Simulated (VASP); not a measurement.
# Si (Fd-3m) in VASP: single point with PBE

Aim: the single point of Si with PBE.

All numbers are computed with VASP 6.6.1; they aren't measurements. Logs are shortened: lines on timing, memory, paths and dates and some standing lists are left out, and cuts for length are marked.

### Step 1. The cell of the first run

The structure is cubic, space group Fd-3m (No. 227). The conventional cell has a = 5.470 Å, b = 5.470 Å, c = 5.470 Å, α = 90.00°, β = 90.00°, γ = 90.00°. Si (site symmetry -43m) has 4 Si at 2.37 Å within 3.1 Å.

### Step 2. Single point, PBE

Input file INCAR:

```
PREC     = Accurate       # precision mode
ENCUT    = 500            # plane-wave cutoff, eV
EDIFF    = 1E-6           # SCF threshold, eV
ISMEAR   = 0              # smearing method
SIGMA    = 0.02           # smearing width, eV
LREAL    = False          # projectors in reciprocal space
LASPH    = True           # aspherical terms in the spheres
NELM     = 120            # most SCF steps
ALGO     = Normal         # electronic algorithm
ISIF     = 2              # what is computed and relaxed
LWAVE    = False          # write WAVECAR
LCHARG   = False          # write CHGCAR
GGA      = PE             # functional
NBANDS   = 16             # bands
GGA_COMPAT= False
```

Input file KPOINTS:

```
Automatic mesh
0
Gamma
  8 6 8
```

Input file POSCAR:

```
Si
1.0
    3.8679403233      0.0000000000      0.0000000000
    0.0000000000      5.4700936636      0.0000000000
    0.0000000000      0.0000000000      3.8679403233
Si
4
Direct
    0.0000000000      0.0000000000      0.0000000000
    0.5000000000      0.5000000000      0.5000000000
    0.0000000000      0.2500000000      0.5000000000
    0.5000000000      0.7500000000      0.0000000000
```

Potentials or basis: VASP PAW PBE potentials, release 64 (Si).

Started as:

```console
$ cat potpaw_PBE.64/Si/POTCAR > POTCAR
$ mpirun -np 1 vasp_std > vasp.out
```

OUTCAR:

```text
PREC = Accurate
   ENCUT = 500
   EDIFF = 1E-6
   ISMEAR = 0
   LREAL = False
   LASPH = True
   NELM = 120
   ISIF = 2
   GGA = PE

 ion  position               nearest neighbor table
   1  0.000  0.000  0.000-   3 2.37   4 2.37   3 2.37   4 2.37
   2  0.500  0.500  0.500-   3 2.37   4 2.37   4 2.37   3 2.37
   3  0.000  0.250  0.500-   1 2.37   2 2.37   1 2.37   2 2.37
   4  0.500  0.750  0.000-   1 2.37   2 2.37   2 2.37   1 2.37

  LATTYP: Found a simple tetragonal cell.
 ALAT       =     3.8679403233
 C/A-ratio  =     1.4142135624

  Lattice vectors:

 A1 = (  -3.8679403233,   0.0000000000,   0.0000000000)
 A2 = (   0.0000000000,   0.0000000000,   3.8679403233)
 A3 = (   0.0000000000,   5.4700936636,   0.0000000000)

Analysis of symmetry for initial positions (statically):
=====================================================================
 Subroutine PRICEL returns following result:

  LATTYP: Found a face centered cubic cell.
 ALAT       =     5.4700936636

  Lattice vectors:

 A1 = (  -1.9339701617,   2.7350468318,   1.9339701617)
 A2 = (  -0.0000000000,   0.0000000000,   3.8679403233)
 A3 = (   1.9339701616,   2.7350468318,   1.9339701616)

   2 primitive cells build up your supercell.

 Routine SETGRP: Setting up the symmetry group for a
 simple tetragonal supercell.

 Subroutine GETGRP returns: Found 16 space group operations
 (whereof  8 operations were pure point group operations)
 out of a pool of 16 trial point group operations.

The static configuration has the point symmetry D_2d.
 The point group associated with its full space group is D_4h.

Analysis of symmetry for dynamics (positions and initial velocities):
=====================================================================
 Subroutine PRICEL returns following result:

  LATTYP: Found a face centered cubic cell.
 ALAT       =     5.4700936636

  Lattice vectors:

 A1 = (  -1.9339701617,   2.7350468318,   1.9339701617)
 A2 = (  -0.0000000000,   0.0000000000,   3.8679403233)
 A3 = (   1.9339701616,   2.7350468318,   1.9339701616)

   2 primitive cells build up your supercell.

 Routine SETGRP: Setting up the symmetry group for a
 simple tetragonal supercell.

 Subroutine GETGRP returns: Found 16 space group operations
[... 101 lines left out ...]
   LASPH  =      T    aspherical Exc in radial PAW
   ENCUT  =  500.0 eV  36.75 Ry    6.06 a.u.   7.05  9.97  7.05*2*pi/ulx,y,z
   NELM   =    120;   NELMIN=  2; NELMDL= -5     # of ELM steps
   EDIFF  = 0.1E-05   stopping-criterion for ELM
   LREAL  =      F    real-space projection
   EDIFFG = 0.1E-04   stopping-criterion for IOM
   NSW    =      0    number of steps for IOM
   IBRION =     -1    ionic relax: 0-MD 1-quasi-New 2-CG
   NFREE  =      0    steps in history (QN), initial steepest desc. (CG)
   ISIF   =      2    stress and relaxation
   ISYM   =      2    0-nonsym 1-usesym 2-fastsym
   POTIM  = 0.5000    time-step for ionic-motion
   TEBEG  =    0.0;   TEEND  =   0.0 temperature during run
   PSTRESS=    0.0 pullay stress
   NELECT =      16.0000    total number of electrons
   NUPDOWN=      -1.0000    fix difference up-down
   EMIN   =  10.00;   EMAX   =-10.00  energy-range for DOS
   EFERMI =   0.00;   METHOD = LEGACY
   ISMEAR =     0;   SIGMA  =   0.02  broadening in eV -4-tet -1-fermi 0-gaus
   EFERMI_NEDOS =   21; number of points for ismear=-14 and -15
   IALGO  =     38    algorithm
   IMIX   =      4    mixing-type and parameters
     AMIX     =   0.40;   BMIX     =  1.00
     AMIX_MAG =   1.60;   BMIX_MAG =  1.00
  volume/ion in A,a.u.               =      20.46       138.07
  Fermi-wavevector in a.u.,A,eV,Ry     =   0.950160  1.795542 12.283394  0.902804
  Thomas-Fermi vector in A             =   2.078511
   LORBIT       =      0    0 simple, 1 ext, 2 COOP (PROOUT), +10 PAW based schemes
   GGA     = PE    functional components
   LHFCALC =     F    Hartree Fock is set to
   AEXX    =    0.0000 exact exchange contribution
   IVDW    =     0    specifies the selected vdW correction
   LEPSILON=     F    determine dielectric tensor
   LRPA    =     F    only Hartree local field effects (RPA)
 non-spin polarized calculation
 Gauss-broadening in eV      SIGMA  =   0.02
  energy-cutoff  :      500.00
  volume of cell :       81.84
 maximum number of plane-waves:      2112
   NGX = 15   NGY = 19   NGZ = 15

 number of electron      15.9999996 magnetization

 Free energy of the ion-electron system (eV)
  ---------------------------------------------------
  ext. energy  EPLUGINS =         0.00000000
  ---------------------------------------------------
  free energy    TOTEN  =       -21.69720693 eV

  energy without entropy =      -21.69720693  energy(sigma->0) =      -21.69720693

 E-fermi :   5.7153     XC(G=0):  -9.3244

 val. band max:        5.6087865564   @ k =   0.0000   0.0000   0.0000
 cond. band min:       6.2200550792   @ k =   0.0000   0.1667   0.0000
 fundamental gap:      0.6112685228
 Fermi energy:         5.7152652959

 k-point     1 :       0.0000    0.0000    0.0000
  band No.  band energies     occupation
      1      -6.2009      2.00000
      2      -2.1351      2.00000
      3      -2.1351      2.00000
      4       2.8167      2.00000
      5       2.8167      2.00000
      6       5.6087      2.00000
[... 433 lines left out ...]
      3       0.0876      2.00000
      4       0.0876      2.00000
      5       2.0449      2.00000
      6       2.0449      2.00000
[... 8 lines left out ...]
     15      12.1009      0.00000
     16      12.1009      0.00000

 [... further k-points ...]

------------------------ aborting loop because EDIFF is reached ----------------------------------------

  FORCE on cell =-STRESS in cart. coord.  units (eV):
  Direction    XX          YY          ZZ          XY          YZ          ZX
  --------------------------------------------------------------------------------------
  -------------------------------------------------------------------------------------
  Total       -0.0257676     -0.0518782     -0.0257676      0.0000000     -0.0000000      0.0000000
  in kB       -0.5044631     -1.0156427     -0.5044631      0.0000000     -0.0000000      0.0000000
  external PRESSURE =      -0.6748563 kB  Pullay stress =       0.0000000 kB

 VOLUME and BASIS-vectors are now :
 -----------------------------------------------------------------------------
  energy-cutoff  :      500.00
  volume of cell :       81.84
      direct lattice vectors                 reciprocal lattice vectors
     3.867940323  0.000000000  0.000000000     0.258535530  0.000000000  0.000000000
     0.000000000  5.470093664  0.000000000     0.000000000  0.182812226  0.000000000
     0.000000000  0.000000000  3.867940323     0.000000000  0.000000000  0.258535530

 POSITION                                       TOTAL-FORCE (eV/Angst)
 -----------------------------------------------------------------------------------
      0.00000      0.00000      0.00000         0.000000      0.000000     -0.000000
      1.93397      2.73505      1.93397         0.000000      0.000000     -0.000000
      0.00000      1.36752      1.93397        -0.000000      0.000000      0.000000
      1.93397      4.10257      0.00000        -0.000000      0.000000     -0.000000
 -----------------------------------------------------------------------------------
    total drift:                               -0.000000      0.000000     -0.000000

  FREE ENERGIE OF THE ION-ELECTRON SYSTEM (eV)
  ---------------------------------------------------
  free  energy   TOTEN  =       -21.6972069290 eV

  energy  without entropy=      -21.6972069290  energy(sigma->0) =      -21.69720693
```

Run time: 45 s. Hardware: 1 thread of Intel Xeon 8481C, shared host; peak memory 0.2 GiB.

What came out:

```yaml
Free_energy: -21.6972 eV
Pressure: -0.1 GPa
Band_gap_on_the_k_mesh: 0.61 eV
```

A k mesh can miss the band edges.
